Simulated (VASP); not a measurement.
# Ge (Fd-3m) in VASP: settings compared

The runs below take Ge through single point, with SVWN5, PBEsol+D4, PBE.

Program: VASP 6.6.1. These are calculated values, not measurements. Logs are shortened: lines on timing, memory, paths and dates and some standing lists are left out, and cuts for length are marked.

**The experiment to reproduce.**

“Electronic and optical properties of SixGe1-x-ySny alloys lattice-matched to Ge”, 2021, arxiv:2109.02782 reports, for a bulk crystal of Ge at 300 K: band gap 0.807 eV (direct).

The results are compared with them further down.

### 1 The cell of the first run

The structure is cubic, space group Fd-3m (No. 227). Conventional cell: a = 5.695 Å, b = 5.695 Å, c = 5.695 Å, α = 90.00°, β = 90.00°, γ = 90.00°. Ge (site symmetry -43m) has 4 Ge at 2.47 Å within 3.3 Å.

### 2 Single point, SVWN5

INCAR

```
SYSTEM = Ge
PREC = Accurate ; ENCUT = 520
EDIFF = 1E-6 ; ISMEAR = -1
SIGMA = 0.05 ; LREAL = .FALSE.
LASPH = .TRUE. ; NELM = 60
ALGO = Normal ; ISIF = 2
LWAVE = .FALSE. ; LCHARG = .FALSE.
GGA = VW ; NBANDS = 21
```

KPOINTS

```
Automatic mesh
0
G
  8 8 8
  0 0 0
```

POSCAR

```
Ge
1.0
    0.0000000000      2.8476450493      2.8476450493
    2.8476450493      0.0000000000      2.8476450493
    2.8476450493      2.8476450493      0.0000000000
Ge
2
Direct
    0.7500000000      0.7500000000      0.7500000000
    0.5000000000      0.5000000000      0.5000000000
```

Potentials or basis: VASP PAW PBE potentials, release 64 (Ge_d).

Started as:

```console
$ cat potpaw_PBE.64/Ge_d/POTCAR > POTCAR
$ mpirun -np 1 vasp_std > vasp.out
```

OUTCAR:

```text
SYSTEM = Ge
   PREC = Accurate
   ENCUT = 520
   EDIFF = 1E-6
   ISMEAR = -1
   LREAL = .FALSE.
   LASPH = .TRUE.
   NELM = 60
   ISIF = 2
   GGA = VW

 ion  position               nearest neighbor table
   1  0.750  0.750  0.750-   2 2.47   2 2.47   2 2.47   2 2.47
   2  0.500  0.500  0.500-   1 2.47   1 2.47   1 2.47   1 2.47

  LATTYP: Found a face centered cubic cell.
 ALAT       =     5.6952900986

  Lattice vectors:

 A1 = (   0.0000000000,   2.8476450493,   2.8476450493)
 A2 = (   2.8476450493,   0.0000000000,   2.8476450493)
 A3 = (   2.8476450493,   2.8476450493,   0.0000000000)

Analysis of symmetry for initial positions (statically):
=====================================================================
 Subroutine PRICEL returns:
 Original cell was already a primitive cell.

 Routine SETGRP: Setting up the symmetry group for a
 face centered cubic supercell.

 Subroutine GETGRP returns: Found 48 space group operations
 (whereof 24 operations were pure point group operations)
 out of a pool of 48 trial point group operations.

The static configuration has the point symmetry T_d .
 The point group associated with its full space group is O_h .

Analysis of symmetry for dynamics (positions and initial velocities):
=====================================================================
 Subroutine PRICEL returns:
 Original cell was already a primitive cell.

 Routine SETGRP: Setting up the symmetry group for a
 face centered cubic supercell.

 Subroutine GETGRP returns: Found 48 space group operations
 (whereof 24 operations were pure point group operations)
 out of a pool of 48 trial point group operations.

The dynamic configuration has the point symmetry T_d .
 The point group associated with its full space group is O_h .

 Subroutine INISYM returns: Found 48 space group operations
 (whereof 24 operations are pure point group operations),
 and found     1 'primitive' translations

----------------------------------------------------------------------------------------

                                     Primitive cell

  volume of cell :      46.1836

  direct lattice vectors                    reciprocal lattice vectors
     0.000000000  2.847645049  2.847645049    -0.175583681  0.175583681  0.175583681
     2.847645049  0.000000000  2.847645049     0.175583681 -0.175583681  0.175583681
     2.847645049  2.847645049  0.000000000     0.175583681  0.175583681 -0.175583681

  length of vectors
     4.027178250  4.027178250  4.027178250     0.304119857  0.304119857  0.304119857

  position of ions in fractional coordinates (direct lattice)
     0.750000000  0.750000000  0.750000000
     0.500000000  0.500000000  0.500000000

  ion indices of the primitive-cell ions
   primitive index   ion index
                 1           1
                 2           2

----------------------------------------------------------------------------------------

 KPOINTS: Automatic mesh

Automatic generation of k-mesh.
 Grid dimensions read from file:
 generate k-points for:    8    8    8

 Generating k-lattice:

  Cartesian coordinates                     Fractional coordinates (reciprocal lattice)
    -0.021947960  0.021947960  0.021947960     0.125000000  0.000000000  0.000000000
     0.021947960 -0.021947960  0.021947960     0.000000000  0.125000000  0.000000000
     0.021947960  0.021947960 -0.021947960     0.000000000  0.000000000  0.125000000

  Length of vectors
     0.038014982  0.038014982  0.038014982

  Shift w.r.t. Gamma in fractional coordinates (k-lattice)
     0.000000000  0.000000000  0.000000000

 Subroutine IBZKPT returns following result:
 ===========================================

 Found     29 irreducible k-points:

 Following reciprocal coordinates:
            Coordinates               Weight
  0.000000  0.000000  0.000000      1.000000
  0.125000  0.000000  0.000000      8.000000
  0.250000  0.000000  0.000000      8.000000
  0.375000  0.000000  0.000000      8.000000
  0.500000  0.000000  0.000000      4.000000
  0.125000  0.125000  0.000000      6.000000
[... 16 lines left out ...]
  0.500000  0.250000  0.125000     48.000000
 -0.375000  0.250000  0.125000     24.000000
 [... further k-points ...]
   k-points           NKPTS =     29   k-points in BZ     NKDIM =     29   number of bands    NBANDS=     21
   number of dos      NEDOS =    301   number of ions     NIONS =      2
   total plane-waves  NPLWV =  27000
   dimension x,y,z NGX =    30 NGY =   30 NGZ =   30
   dimension x,y,z NGXF=    60 NGYF=   60 NGZF=   60
   ions per type =               2
   NGX,Y,Z   is equivalent  to a cutoff of  12.38, 12.38, 12.38 a.u.
   NGXF,Y,Z  is equivalent  to a cutoff of  24.77, 24.77, 24.77 a.u.
 SYSTEM =  Ge
   PREC   = accura    normal or accurate (medium, high low for compatibility)
   ISTART =      0    job   : 0-new  1-cont  2-samecut
   ICHARG =      2    charge: 1-file 2-atom 10-const
   ISPIN  =      1    spin polarized calculation?
   LNONCOLLINEAR =      F non collinear calculations
   LSORBIT =      F    spin-orbit coupling
   LASPH  =      T    aspherical Exc in radial PAW
   ENCUT  =  520.0 eV  38.22 Ry    6.18 a.u.   7.49  7.49  7.49*2*pi/ulx,y,z
   NELM   =     60;   NELMIN=  2; NELMDL= -5     # of ELM steps
   EDIFF  = 0.1E-05   stopping-criterion for ELM
   LREAL  =      F    real-space projection
   EDIFFG = 0.1E-04   stopping-criterion for IOM
   NSW    =      0    number of steps for IOM
   IBRION =     -1    ionic relax: 0-MD 1-quasi-New 2-CG
   NFREE  =      0    steps in history (QN), initial steepest desc. (CG)
   ISIF   =      2    stress and relaxation
   ISYM   =      2    0-nonsym 1-usesym 2-fastsym
   POTIM  = 0.5000    time-step for ionic-motion
   TEBEG  =    0.0;   TEEND  =   0.0 temperature during run
   PSTRESS=    0.0 pullay stress
   NELECT =      28.0000    total number of electrons
   NUPDOWN=      -1.0000    fix difference up-down
   EMIN   =  10.00;   EMAX   =-10.00  energy-range for DOS
   EFERMI =   0.00;   METHOD = LEGACY
   ISMEAR =    -1;   SIGMA  =   0.05  broadening in eV -4-tet -1-fermi 0-gaus
   EFERMI_NEDOS =   21; number of points for ismear=-14 and -15
   IALGO  =     38    algorithm
   IMIX   =      4    mixing-type and parameters
     AMIX     =   0.40;   BMIX     =  1.00
     AMIX_MAG =   1.60;   BMIX_MAG =  1.00
  volume/ion in A,a.u.               =      23.09       155.83
  Fermi-wavevector in a.u.,A,eV,Ry     =   1.385580  2.618367 26.120905  1.919832
  Thomas-Fermi vector in A             =   2.509977
   LORBIT       =      0    0 simple, 1 ext, 2 COOP (PROOUT), +10 PAW based schemes
   GGA     = VW    functional components
   LHFCALC =     F    Hartree Fock is set to
   AEXX    =    0.0000 exact exchange contribution
   IVDW    =     0    specifies the selected vdW correction
   LEPSILON=     F    determine dielectric tensor
   LRPA    =     F    only Hartree local field effects (RPA)
 non-spin polarized calculation
  energy-cutoff  :      520.00
  volume of cell :       46.18
 maximum number of plane-waves:      1265
 NGX is ok and might be reduce to    30
   NGX = 15   NGY = 15   NGZ = 15

 number of electron      28.0000006 magnetization

 Free energy of the ion-electron system (eV)
  ---------------------------------------------------
  ext. energy  EPLUGINS =         0.00000000
  ---------------------------------------------------
  free energy    TOTEN  =       -10.24873572 eV

  energy without entropy =      -10.24760759  energy(sigma->0) =      -10.24817166

 E-fermi :   4.4333     XC(G=0): -10.1893

 val. band max:        4.1661706910   @ k =   0.1250   0.0000   0.0000
 cond. band min:       4.4777890047   @ k =   0.5000   0.0000   0.0000
 fundamental gap:      0.3116183137
 Fermi energy:         4.4332882021

 k-point     1 :       0.0000    0.0000    0.0000
  band No.  band energies     occupation
      1     -20.2573      2.00000
      2     -20.2573      2.00000
      3     -20.2573      2.00000
      4     -20.2219      2.00000
      5     -20.2219      2.00000
      6     -20.0194      2.00000
[... 13 lines left out ...]
     20      14.0151      0.00000
     21      14.0151      0.00000

 k-point     2 :       0.1250    0.0000    0.0000
  band No.  band energies     occupation
      1     -20.2650      2.00000
      2     -20.2650      2.00000
      3     -20.2549      2.00000
      4     -20.2110      2.00000
      5     -20.2110      2.00000
      6     -20.0312      2.00000
[... 13 lines left out ...]
     20      13.0759      0.00000
     21      13.0759      0.00000

 k-point     3 :       0.2500    0.0000    0.0000
  band No.  band energies     occupation
      1     -20.2747      2.00000
      2     -20.2747      2.00000
      3     -20.2489      2.00000
      4     -20.1946      2.00000
      5     -20.1946      2.00000
      6     -20.0445      2.00000
[... 13 lines left out ...]
     20      12.8118      0.00000
     21      12.8118      0.00000

 k-point     4 :       0.3750    0.0000    0.0000
  band No.  band energies     occupation
      1     -20.2796      2.00000
      2     -20.2796      2.00000
      3     -20.2428      2.00000
      4     -20.1844      2.00000
      5     -20.1844      2.00000
      6     -20.0516      2.00000
[... 13 lines left out ...]
     20      13.9406      0.00000
     21      13.9406      0.00000

 k-point     5 :       0.5000    0.0000    0.0000
  band No.  band energies     occupation
      1     -20.2809      2.00000
      2     -20.2809      2.00000
      3     -20.2402      2.00000
      4     -20.1816      2.00000
      5     -20.1816      2.00000
      6     -20.0532      2.00000
[... 13 lines left out ...]
     20      15.1439      0.00000
     21      15.5611      0.00000
[... 382 lines left out ...]
     20      15.7175      0.00000
     21      17.2292      0.00000

 k-point    22 :       0.3750    0.2500    0.1250
  band No.  band energies     occupation
      1     -20.2847      2.00000
      2     -20.2825      2.00000
      3     -20.2410      2.00000
      4     -20.1872      2.00000
      5     -20.1600      2.00000
      6     -20.0931      2.00000
[... 13 lines left out ...]
     20      14.3515      0.00000
     21      14.7444      0.00000

 k-point    23 :       0.5000    0.2500    0.1250
  band No.  band energies     occupation
      1     -20.2962      2.00000
      2     -20.2886      2.00000
      3     -20.2200      2.00000
      4     -20.1728      2.00000
      5     -20.1478      2.00000
      6     -20.1015      2.00000
[... 13 lines left out ...]
     20      13.9510      0.00000
     21      15.8131      0.00000

 k-point    24 :      -0.3750    0.2500    0.1250
  band No.  band energies     occupation
      1     -20.3012      2.00000
      2     -20.2900      2.00000
      3     -20.2105      2.00000
      4     -20.1623      2.00000
      5     -20.1492      2.00000
      6     -20.0967      2.00000
[... 13 lines left out ...]
     20      15.2883      0.00000
     21      15.7691      0.00000

 [... further k-points ...]

------------------------ aborting loop because EDIFF is reached ----------------------------------------

  FORCE on cell =-STRESS in cart. coord.  units (eV):
  Direction    XX          YY          ZZ          XY          YZ          ZX
  --------------------------------------------------------------------------------------
  -------------------------------------------------------------------------------------
  Total       -0.7185628     -0.7185628     -0.7185628      0.0000000      0.0000000     -0.0000000
  in kB      -24.9280194    -24.9280194    -24.9280194      0.0000000      0.0000000     -0.0000000
  external PRESSURE =     -24.9280194 kB  Pullay stress =       0.0000000 kB

 VOLUME and BASIS-vectors are now :
 -----------------------------------------------------------------------------
  energy-cutoff  :      520.00
  volume of cell :       46.18
      direct lattice vectors                 reciprocal lattice vectors
     0.000000000  2.847645049  2.847645049    -0.175583681  0.175583681  0.175583681
     2.847645049  0.000000000  2.847645049     0.175583681 -0.175583681  0.175583681
     2.847645049  2.847645049  0.000000000     0.175583681  0.175583681 -0.175583681

 POSITION                                       TOTAL-FORCE (eV/Angst)
 -----------------------------------------------------------------------------------
      4.27147      4.27147      4.27147         0.000000      0.000000      0.000000
      2.84765      2.84765      2.84765        -0.000000     -0.000000     -0.000000
 -----------------------------------------------------------------------------------
    total drift:                                0.000000     -0.000000      0.000000

  FREE ENERGIE OF THE ION-ELECTRON SYSTEM (eV)
  ---------------------------------------------------
  free  energy   TOTEN  =       -10.2487357202 eV

  energy  without entropy=      -10.2476075918  energy(sigma->0) =      -10.24817166
```

Run time: 16 s. Hardware: 1 thread of AMD EPYC 7R13 (Zen 3), shared host; peak memory 0.12 GiB.

Results:

| Item | Value |
| --- | --- |
| Free energy | -10.2487 eV |
| Pressure | -2.5 GPa |
| Band gap on the k mesh | zero (band 14 reaches 4.49 eV, above the bottom of band 15 at 4.48 eV) |

Caveat: the PAW data sets were made with another functional, which shifts forces and pressure a little.

(Part 1 of 2 ends here.)
